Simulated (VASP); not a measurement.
# C (Ia-3) in VASP: a series of runs

C is run at these levels: PBE; tasks: single point.

Program: VASP 6.6.1. These are calculated values, not measurements. Logs are shortened: lines on timing, memory, paths and dates and some standing lists are left out, and cuts for length are marked.

## Step 1: The cell of the first run

It takes space group Ia-3 (No. 206, cubic). Conventional cell: a = 4.476 Å, b = 4.476 Å, c = 4.476 Å, α = 90.00°, β = 90.00°, γ = 90.00°. Within 1.9 Å of C (site symmetry 3) lie 4 C at 1.45 to 1.63 Å.

The cell was generated, and may not be a known phase.

## Step 2: Single point, PBE

The input, INCAR:

```
  PREC = Accurate
  ENCUT = 600
  EDIFF = 1E-6
  ISMEAR = 0
  SIGMA = 0.1
  LREAL = False
  LASPH = True
  NELM = 120
  ALGO = Normal
  ISIF = 2
  LWAVE = False
  LCHARG = True
  GGA = PE
  LELF = True
  LVHAR = True
  NBANDS = 26
  GGA_COMPAT = False
```

The input, KPOINTS:

```
Automatic mesh
0
Gamma
  6 6 6
```

The input, POSCAR:

```
C
1.0
   -2.2379346184      2.2379346184      2.2379346184
    2.2379346184     -2.2379346184      2.2379346184
    2.2379346184      2.2379346184     -2.2379346184
C
8
Direct
    0.6876781139      0.6876781139      0.6876781139
    0.5000000000      0.0000000000      0.8123218861
    0.8123218861      0.5000000000      0.0000000000
    0.0000000000      0.8123218861      0.5000000000
    0.3123218861      0.3123218861      0.3123218861
    0.5000000000      0.0000000000      0.1876781139
    0.1876781139      0.5000000000      0.0000000000
    0.0000000000      0.1876781139      0.5000000000
```

Potentials or basis: VASP PAW PBE potentials, release 64 (C).

Launch:

```
cat potpaw_PBE.64/C/POTCAR > POTCAR
mpirun -np 1 vasp_std > vasp.out
```

OUTCAR:

```text
PREC = Accurate
   ENCUT = 600
   EDIFF = 1E-6
   ISMEAR = 0
   LREAL = False
   LASPH = True
   NELM = 120
   ISIF = 2
   GGA = PE

 ion  position               nearest neighbor table
   1  0.688  0.688  0.688-   5 1.45   2 1.63   4 1.63   3 1.63
   2  0.500  0.000  0.812-   6 1.45   1 1.63   4 1.63   3 1.63
   3  0.812  0.500  0.000-   7 1.45   4 1.63   1 1.63   2 1.63
   4  0.000  0.812  0.500-   8 1.45   2 1.63   1 1.63   3 1.63
   5  0.312  0.312  0.312-   1 1.45   6 1.63   7 1.63   8 1.63
   6  0.500  0.000  0.188-   2 1.45   5 1.63   8 1.63   7 1.63
   7  0.188  0.500  0.000-   3 1.45   5 1.63   6 1.63   8 1.63
   8  0.000  0.188  0.500-   4 1.45   6 1.63   7 1.63   5 1.63

  LATTYP: Found a body centered cubic cell.
 ALAT       =     4.4758692368

  Lattice vectors:

 A1 = (  -2.2379346184,   2.2379346184,   2.2379346184)
 A2 = (   2.2379346184,  -2.2379346184,   2.2379346184)
 A3 = (   2.2379346184,   2.2379346184,  -2.2379346184)

Analysis of symmetry for initial positions (statically):
=====================================================================
 Subroutine PRICEL returns:
 Original cell was already a primitive cell.

 Routine SETGRP: Setting up the symmetry group for a
 body centered cubic supercell.

 Subroutine GETGRP returns: Found 24 space group operations
 (whereof  6 operations were pure point group operations)
 out of a pool of 48 trial point group operations.

The static configuration has the point symmetry S_6 .
 The point group associated with its full space group is T_h .

Analysis of symmetry for dynamics (positions and initial velocities):
=====================================================================
 Subroutine PRICEL returns:
 Original cell was already a primitive cell.

 Routine SETGRP: Setting up the symmetry group for a
 body centered cubic supercell.

 Subroutine GETGRP returns: Found 24 space group operations
 (whereof  6 operations were pure point group operations)
 out of a pool of 48 trial point group operations.

The dynamic configuration has the point symmetry S_6 .
 The point group associated with its full space group is T_h .

 Subroutine INISYM returns: Found 24 space group operations
 (whereof  6 operations are pure point group operations),
 and found     1 'primitive' translations

----------------------------------------------------------------------------------------

                                     Primitive cell

  volume of cell :      44.8335

  direct lattice vectors                    reciprocal lattice vectors
    -2.237934618  2.237934618  2.237934618     0.000000000  0.223420289  0.223420289
     2.237934618 -2.237934618  2.237934618     0.223420289  0.000000000  0.223420289
     2.237934618  2.237934618 -2.237934618     0.223420289  0.223420289  0.000000000

  length of vectors
     3.876216463  3.876216463  3.876216463     0.315964003  0.315964003  0.315964003

  position of ions in fractional coordinates (direct lattice)
     0.687678114  0.687678114  0.687678114
     0.500000000  0.000000000  0.812321886
     0.812321886  0.500000000  0.000000000
     0.000000000  0.812321886  0.500000000
     0.312321886  0.312321886  0.312321886
     0.500000000  0.000000000  0.187678114
     0.187678114  0.500000000  0.000000000
     0.000000000  0.187678114  0.500000000

  ion indices of the primitive-cell ions
   primitive index   ion index
                 1           1
                 2           2
                 3           3
                 4           4
                 5           5
                 6           6
                 7           7
                 8           8

----------------------------------------------------------------------------------------

 KPOINTS: Automatic mesh

Automatic generation of k-mesh.
 Grid dimensions read from file:
 generate k-points for:    6    6    6

 Generating k-lattice:

  Cartesian coordinates                     Fractional coordinates (reciprocal lattice)
     0.000000000  0.037236715  0.037236715     0.166666667  0.000000000  0.000000000
     0.037236715  0.000000000  0.037236715     0.000000000  0.166666667  0.000000000
     0.037236715  0.037236715  0.000000000     0.000000000  0.000000000  0.166666667

  Length of vectors
     0.052660667  0.052660667  0.052660667

  Shift w.r.t. Gamma in fractional coordinates (k-lattice)
     0.000000000  0.000000000  0.000000000

 Subroutine IBZKPT returns following result:
 ===========================================

 Found     18 irreducible k-points:

 Following reciprocal coordinates:
            Coordinates               Weight
  0.000000  0.000000  0.000000      1.000000
  0.166667  0.000000  0.000000     12.000000
  0.333333  0.000000  0.000000     12.000000
  0.500000  0.000000  0.000000      6.000000
  0.166667  0.166667  0.000000     24.000000
  0.333333  0.166667  0.000000     24.000000
[... 10 lines left out ...]
  0.500000  0.500000  0.333333     12.000000
  0.500000  0.500000  0.500000      1.000000
   k-points           NKPTS =     18   k-points in BZ     NKDIM =     18   number of bands    NBANDS=     26
   number of dos      NEDOS =    301   number of ions     NIONS =      8
   total plane-waves  NPLWV =  32768
   dimension x,y,z NGX =    32 NGY =   32 NGZ =   32
   dimension x,y,z NGXF=    64 NGYF=   64 NGZF=   64
   ions per type =               8
   NGX,Y,Z   is equivalent  to a cutoff of  13.72, 13.72, 13.72 a.u.
   NGXF,Y,Z  is equivalent  to a cutoff of  27.45, 27.45, 27.45 a.u.
 SYSTEM =  unknown system
   PREC   = accura    normal or accurate (medium, high low for compatibility)
   ISTART =      0    job   : 0-new  1-cont  2-samecut
   ICHARG =      2    charge: 1-file 2-atom 10-const
   ISPIN  =      1    spin polarized calculation?
   LNONCOLLINEAR =      F non collinear calculations
   LSORBIT =      F    spin-orbit coupling
   LASPH  =      T    aspherical Exc in radial PAW
   ENCUT  =  600.0 eV  44.10 Ry    6.64 a.u.   7.74  7.74  7.74*2*pi/ulx,y,z
   NELM   =    120;   NELMIN=  2; NELMDL= -5     # of ELM steps
   EDIFF  = 0.1E-05   stopping-criterion for ELM
   LREAL  =      F    real-space projection
   EDIFFG = 0.1E-04   stopping-criterion for IOM
   NSW    =      0    number of steps for IOM
   IBRION =     -1    ionic relax: 0-MD 1-quasi-New 2-CG
   NFREE  =      0    steps in history (QN), initial steepest desc. (CG)
   ISIF   =      2    stress and relaxation
   ISYM   =      2    0-nonsym 1-usesym 2-fastsym
   POTIM  = 0.5000    time-step for ionic-motion
   TEBEG  =    0.0;   TEEND  =   0.0 temperature during run
   PSTRESS=    0.0 pullay stress
   NELECT =      32.0000    total number of electrons
   NUPDOWN=      -1.0000    fix difference up-down
   EMIN   =  10.00;   EMAX   =-10.00  energy-range for DOS
   EFERMI =   0.00;   METHOD = LEGACY
   ISMEAR =     0;   SIGMA  =   0.10  broadening in eV -4-tet -1-fermi 0-gaus
   EFERMI_NEDOS =   21; number of points for ismear=-14 and -15
   IALGO  =     38    algorithm
   IMIX   =      4    mixing-type and parameters
     AMIX     =   0.40;   BMIX     =  1.00
     AMIX_MAG =   1.60;   BMIX_MAG =  1.00
  volume/ion in A,a.u.               =       5.60        37.82
  Fermi-wavevector in a.u.,A,eV,Ry     =   1.463044  2.764753 29.123246  2.140498
  Thomas-Fermi vector in A             =   2.579186
   LORBIT       =      0    0 simple, 1 ext, 2 COOP (PROOUT), +10 PAW based schemes
   GGA     = PE    functional components
   LHFCALC =     F    Hartree Fock is set to
   AEXX    =    0.0000 exact exchange contribution
   IVDW    =     0    specifies the selected vdW correction
   LEPSILON=     F    determine dielectric tensor
   LRPA    =     F    only Hartree local field effects (RPA)
 non-spin polarized calculation
 Gauss-broadening in eV      SIGMA  =   0.10
  energy-cutoff  :      600.00
  volume of cell :       44.83
 maximum number of plane-waves:      1508
   NGX = 15   NGY = 15   NGZ = 15

 number of electron      32.0000005 magnetization

 Free energy of the ion-electron system (eV)
  ---------------------------------------------------
  ext. energy  EPLUGINS =         0.00000000
  ---------------------------------------------------
  free energy    TOTEN  =       -67.18456106 eV

  energy without entropy =      -67.18456106  energy(sigma->0) =      -67.18456106

 E-fermi :  10.3816     XC(G=0): -13.5017

 val. band max:        9.8721660430   @ k =   0.5000   0.5000   0.5000
 cond. band min:      12.3459029504   @ k =   0.5000   0.5000   0.5000
 fundamental gap:      2.4737369075
 Fermi energy:        10.3816325208

 k-point     1 :       0.0000    0.0000    0.0000
  band No.  band energies     occupation
      1     -11.6639      2.00000
      2      -2.5775      2.00000
      3      -2.5775      2.00000
      4      -2.5775      2.00000
      5      -1.1059      2.00000
      6       0.0369      2.00000
[... 18 lines left out ...]
     25      21.6392      0.00000
     26      23.0108      0.00000

 k-point     2 :       0.1667    0.0000    0.0000
  band No.  band energies     occupation
      1     -11.3363      2.00000
      2      -4.1509      2.00000
      3      -3.2218      2.00000
      4      -3.2106      2.00000
      5      -0.9248      2.00000
      6      -0.5195      2.00000
[... 18 lines left out ...]
     25      21.7344      0.00000
     26      22.0132      0.00000

 k-point     3 :       0.3333    0.0000    0.0000
  band No.  band energies     occupation
      1     -10.3607      2.00000
      2      -6.6142      2.00000
      3      -3.9567      2.00000
      4      -3.9527      2.00000
      5      -1.3461      2.00000
      6      -1.2499      2.00000
[... 18 lines left out ...]
     25      20.8316      0.00000
     26      20.9795      0.00000

 k-point     4 :       0.5000    0.0000    0.0000
  band No.  band energies     occupation
      1      -8.7632      2.00000
      2      -8.7632      2.00000
      3      -4.2239      2.00000
      4      -4.2239      2.00000
      5      -1.5502      2.00000
      6      -1.5502      2.00000
[... 18 lines left out ...]
     25      20.2072      0.00000
     26      20.2072      0.00000

 k-point     5 :       0.1667    0.1667    0.0000
  band No.  band energies     occupation
      1     -10.6847      2.00000
      2      -5.2241      2.00000
      3      -5.2003      2.00000
      4      -3.5753      2.00000
      5      -0.8013      2.00000
      6      -0.5952      2.00000
[... 18 lines left out ...]
     25      20.5456      0.00000
     26      21.4501      0.00000

 k-point     6 :       0.3333    0.1667    0.0000
  band No.  band energies     occupation
      1      -9.3978      2.00000
      2      -7.5224      2.00000
      3      -5.7908      2.00000
      4      -4.0346      2.00000
      5      -1.2128      2.00000
      6       0.2887      2.00000
[... 253 lines left out ...]
 k-point    15 :      -0.3333    0.5000    0.1667
  band No.  band energies     occupation
      1      -8.7820      2.00000
      2      -7.0174      2.00000
      3      -7.0071      2.00000
      4      -2.5066      2.00000
      5      -2.3854      2.00000
      6      -1.7872      2.00000
[... 18 lines left out ...]
     25      19.5792      0.00000
     26      19.7179      0.00000

 k-point    16 :      -0.3333    0.3333    0.3333
  band No.  band energies     occupation
      1      -9.1014      2.00000
      2      -6.2846      2.00000
      3      -6.2829      2.00000
      4      -3.7210      2.00000
      5      -3.7045      2.00000
      6      -1.0582      2.00000
[... 18 lines left out ...]
     25      18.6948      0.00000
     26      20.1717      0.00000

 k-point    17 :       0.5000    0.5000    0.3333
  band No.  band energies     occupation
      1      -7.6343      2.00000
      2      -7.6339      2.00000
      3      -6.5851      2.00000
      4      -4.0284      2.00000
      5      -3.0156      2.00000
      6      -3.0118      2.00000
[... 18 lines left out ...]
     25      18.7036      0.00000
     26      19.7397      0.00000

 k-point    18 :       0.5000    0.5000    0.5000
  band No.  band energies     occupation
      1      -6.8887      2.00000
      2      -6.8887      2.00000
      3      -6.8887      2.00000
      4      -4.3482      2.00000
      5      -4.3482      2.00000
      6      -4.3482      2.00000
[... 18 lines left out ...]
     25      18.2729      0.00000
     26      18.2729      0.00000

------------------------ aborting loop because EDIFF is reached ----------------------------------------

  FORCE on cell =-STRESS in cart. coord.  units (eV):
  Direction    XX          YY          ZZ          XY          YZ          ZX
  --------------------------------------------------------------------------------------
  -------------------------------------------------------------------------------------
  Total        0.0688569      0.0688569      0.0688569     -0.0000000      0.0000000      0.0000000
  in kB        2.4606826      2.4606826      2.4606826     -0.0000000      0.0000000      0.0000000
  external PRESSURE =       2.4606826 kB  Pullay stress =       0.0000000 kB

 VOLUME and BASIS-vectors are now :
 -----------------------------------------------------------------------------
  energy-cutoff  :      600.00
  volume of cell :       44.83
      direct lattice vectors                 reciprocal lattice vectors
    -2.237934618  2.237934618  2.237934618     0.000000000  0.223420289  0.223420289
     2.237934618 -2.237934618  2.237934618     0.223420289  0.000000000  0.223420289
     2.237934618  2.237934618 -2.237934618     0.223420289  0.223420289  0.000000000

 POSITION                                       TOTAL-FORCE (eV/Angst)
 -----------------------------------------------------------------------------------
      1.53898      1.53898      1.53898         0.027363      0.027363      0.027363
      0.69896      2.93689     -0.69896        -0.027363     -0.027363      0.027363
     -0.69896      0.69896      2.93689         0.027363     -0.027363     -0.027363
      2.93689     -0.69896      0.69896        -0.027363      0.027363     -0.027363
      0.69896      0.69896      0.69896        -0.027363     -0.027363     -0.027363
     -0.69896      1.53898      0.69896         0.027363      0.027363     -0.027363
      0.69896     -0.69896      1.53898        -0.027363      0.027363      0.027363
      1.53898      0.69896     -0.69896         0.027363     -0.027363      0.027363
 -----------------------------------------------------------------------------------
    total drift:                               -0.000000     -0.000000      0.000000

  FREE ENERGIE OF THE ION-ELECTRON SYSTEM (eV)
  ---------------------------------------------------
  free  energy   TOTEN  =       -67.1845610633 eV

  energy  without entropy=      -67.1845610633  energy(sigma->0) =      -67.18456106
```

It took 35 s on 1 thread of Intel Xeon 8481C, shared host; peak memory 0.16 GiB.

What came out:

| Item | Value |
| --- | --- |
| Free energy | -67.1846 eV |
| Pressure | 0.2 GPa |
| Largest force | 0.047 eV/Å |
| Band gap on the k mesh | 2.47 eV |

Forces in eV/Å, atoms in the order of the input:
```
C    0.027  0.027  0.027
C   -0.027 -0.027  0.027
C    0.027 -0.027 -0.027
C   -0.027  0.027 -0.027
C   -0.027 -0.027 -0.027
C    0.027  0.027 -0.027
C   -0.027  0.027  0.027
C    0.027 -0.027  0.027
```

Levels at points of the mesh, in eV from the valence-band top:
```tsv
k point	band 13	band 14	band 15	band 16	band 17	band 18	band 19	band 20
(0.00, 0.00, 0.00)	-6.63	-2.62	-2.00	-2.00	5.30	5.30	5.30	8.28
(0.50, 0.00, 0.00)	-3.93	-3.93	-2.25	-2.25	3.99	3.99	6.78	6.78
(0.50, 0.50, 0.50)	-3.92	0.00	0.00	0.00	2.47	7.39	7.39	7.39
```

A k mesh can miss the band edges.

## Step 3: Single point, PBE

The input, INCAR:

```
PREC = Accurate ; ENCUT = 600
EDIFF = 1E-6 ; ISMEAR = 0
SIGMA = 0.02 ; LREAL = False
LASPH = True ; NELM = 120
ALGO = Normal ; ISIF = 2
LWAVE = False ; LCHARG = True
GGA = PE ; LELF = True
LVHAR = True ; NBANDS = 26
GGA_COMPAT = False
```

The input, KPOINTS:

```
regular mesh
0
Gamma
  8 8 8
```

The input, POSCAR:

```
C
1.0
   -2.2380103088      2.2380103088      2.2380103088
    2.2380103088     -2.2380103088      2.2380103088
    2.2380103088      2.2380103088     -2.2380103088
C
8
Direct
    0.6876719296      0.6876719296      0.6876719296
    0.5000000000      0.0000000000      0.8123280704
    0.8123280704      0.5000000000      0.0000000000
    0.0000000000      0.8123280704      0.5000000000
    0.3123280704      0.3123280704      0.3123280704
    0.5000000000      0.0000000000      0.1876719296
    0.1876719296      0.5000000000      0.0000000000
    0.0000000000      0.1876719296      0.5000000000
```

Potentials or basis: VASP PAW PBE potentials, release 64 (C).

Launch:

```
cat potpaw_PBE.64/C/POTCAR > POTCAR
mpirun -np 1 vasp_std > vasp.out
```

OUTCAR:

```text
PREC = Accurate
   ENCUT = 600
   EDIFF = 1E-6
   ISMEAR = 0
   LREAL = False
   LASPH = True
   NELM = 120
   ISIF = 2
   GGA = PE

 ion  position               nearest neighbor table
   1  0.688  0.688  0.688-   5 1.45   4 1.63   3 1.63   2 1.63
   2  0.500  0.000  0.812-   6 1.45   3 1.63   1 1.63   4 1.63
   3  0.812  0.500  0.000-   7 1.45   1 1.63   4 1.63   2 1.63
   4  0.000  0.812  0.500-   8 1.45   1 1.63   2 1.63   3 1.63
[... 912 lines left out ...]
  -------------------------------------------------------------------------------------
  Total        0.0583630      0.0583630      0.0583630     -0.0000000      0.0000000      0.0000000
  in kB        2.0854610      2.0854610      2.0854610     -0.0000000      0.0000000      0.0000000
  external PRESSURE =       2.0854610 kB  Pullay stress =       0.0000000 kB

 VOLUME and BASIS-vectors are now :
 -----------------------------------------------------------------------------
  energy-cutoff  :      600.00
  volume of cell :       44.84
      direct lattice vectors                 reciprocal lattice vectors
    -2.238010309  2.238010309  2.238010309     0.000000000  0.223412733  0.223412733
     2.238010309 -2.238010309  2.238010309     0.223412733  0.000000000  0.223412733
     2.238010309  2.238010309 -2.238010309     0.223412733  0.223412733  0.000000000

 POSITION                                       TOTAL-FORCE (eV/Angst)
 -----------------------------------------------------------------------------------
      1.53902      1.53902      1.53902         0.027802      0.027802      0.027802
      0.69899      2.93700     -0.69899        -0.027802     -0.027802      0.027802
     -0.69899      0.69899      2.93700         0.027802     -0.027802     -0.027802
      2.93700     -0.69899      0.69899        -0.027802      0.027802     -0.027802
      0.69899      0.69899      0.69899        -0.027802     -0.027802     -0.027802
     -0.69899      1.53902      0.69899         0.027802      0.027802     -0.027802
      0.69899     -0.69899      1.53902        -0.027802      0.027802      0.027802
      1.53902      0.69899     -0.69899         0.027802     -0.027802      0.027802
 -----------------------------------------------------------------------------------
    total drift:                               -0.000000      0.000000     -0.000000

  FREE ENERGIE OF THE ION-ELECTRON SYSTEM (eV)
  ---------------------------------------------------
  free  energy   TOTEN  =       -67.1847469102 eV

  energy  without entropy=      -67.1847469102  energy(sigma->0) =      -67.18474691
```

It took 30 s on 1 thread of Intel Xeon 8481C, shared host; peak memory 0.18 GiB.

What came out:

- Free energy: -67.1847 eV
- Pressure: 0.2 GPa
- Largest force: 0.048 eV/Å
- Band gap on the k mesh: 2.47 eV

Forces in eV/Å, atoms in the order of the input:
```
C    0.028  0.028  0.028
C   -0.028 -0.028  0.028
C    0.028 -0.028 -0.028
C   -0.028  0.028 -0.028
C   -0.028 -0.028 -0.028
C    0.028  0.028 -0.028
C   -0.028  0.028  0.028
C    0.028 -0.028  0.028
```

Levels at points of the mesh, in eV from the valence-band top:
| k point | band 14 | band 15 | band 16 | band 17 | band 18 | band 19 |
| --- | --- | --- | --- | --- | --- | --- |
| (0.00, 0.00, 0.00) | -2.62 | -2.00 | -2.00 | 5.30 | 5.30 | 5.30 |
| (0.50, 0.00, 0.00) | -3.93 | -2.25 | -2.25 | 3.99 | 3.99 | 6.78 |
| (0.50, 0.50, 0.50) | 0.00 | 0.00 | 0.00 | 2.47 | 7.39 | 7.39 |
